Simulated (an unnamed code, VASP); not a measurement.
**Sr in VASP and in the unnamed code**

```
CELL_PARAMETERS angstrom
4.11999 0.00000 0.00000
-1.46201 6.80552 0.00000
2.25241 2.02594 4.72680
ATOMIC_POSITIONS crystal
Sr 0.23184 0.50330 0.14785
Sr 0.69868 0.04045 0.71909
```

Alike in both runs: task relaxation of cell and atoms; functional PBE; k mesh 6 × 4 × 4; occupations gaussian, width 0.1 eV; no spin polarisation.

```csv
,VASP,unnamed code
version,VASP 6.6.1,unnamed code
potentials or method,"VASP PAW PBE potentials, release 64 (Sr_sv), cutoff 600 eV","scalar-relativistic, plane waves, PAW"
valence electrons in the cell,20,20
```

```csv
,VASP,unnamed code,unnamed code less VASP
"gap on the k mesh at the Fermi level, each at its own relaxed structure (eV)",none,none,-
relaxed volume (Å³/atom),54.90,54.52,-0.386
relaxed cell length with the largest relative difference (Å),4.366,4.220,-0.1461
```

A gap of «none» marks a metal or a gap that the smearing closes.

Noted on VASP's run: the volume moved by over 15 %.
